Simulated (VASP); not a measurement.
Here is a VASP 6.6.1 calculation.

The input INCAR:

```
SYSTEM = NbSb
ALGO = Normal ; EDIFF = 1E-6
EDIFFG = -0.005 ; ENCUT = 600
GGA = PE ; IBRION = 2
ISIF = 3 ; ISMEAR = -1
LASPH = .True. ; LCHARG = .False.
LREAL = .False. ; LWAVE = .False.
NELM = 60 ; NSW = 100
PREC = Accurate ; SIGMA = 0.05
```

Contents of KPOINTS:

```
k-points
0
Gamma
  10 10 10
  0 0 0
```

The input POSCAR:

```
NbSb
1.0
    0.0000000000      3.2195088072      3.2195088072
    3.2195088072      0.0000000000      3.2195088072
    3.2195088072      3.2195088072      0.0000000000
Nb Sb
1 1
Direct
    0.0000000000      0.0000000000      0.0000000000
    0.2500000000      0.2500000000      0.2500000000
```

Potentials or basis: VASP PAW PBE potentials, release 64 (Nb_sv, Sb).

Run with:

```sh
$ cat potpaw_PBE.64/Nb_sv/POTCAR potpaw_PBE.64/Sb/POTCAR > POTCAR
$ mpirun -np 1 vasp_std > vasp.out
```

Question: What does it give for the relaxed cell?

Answer: a = 4.450 Å, b = 4.450 Å, c = 4.450 Å, α = 60.00°, β = 60.00°, γ = 60.00°.

Question: Estimate the space group after relaxing (to 0.1 Å).

Answer: F-43m (No. 216).

Question: Predict the relaxed volume.

Answer: 31.15 Å³/atom.

Question: What does it give for the band gap on the k mesh?

Answer: Zero (bands 9 and 10 overlap by 0.32 eV).

Final structure:
```yaml
crystal:
  lattice:
    - [0.00000, 3.14654, 3.14654]
    - [3.14654, 0.00000, 3.14654]
    - [3.14654, 3.14654, 0.00000]
  atoms:
    - { symbol: Nb, position: [0.00000, 0.00000, 0.00000] }
    - { symbol: Sb, position: [0.25000, 0.25000, 0.25000] }
```

Caveat: spin-orbit coupling is left out, which moves the levels of the heavy elements.

Cost: the PBE cell relaxation behind this (2 atoms in its input) needed 60 s of wall time on one MPI rank of Intel Xeon 8481C. The host was shared with other jobs, which can slow a run.
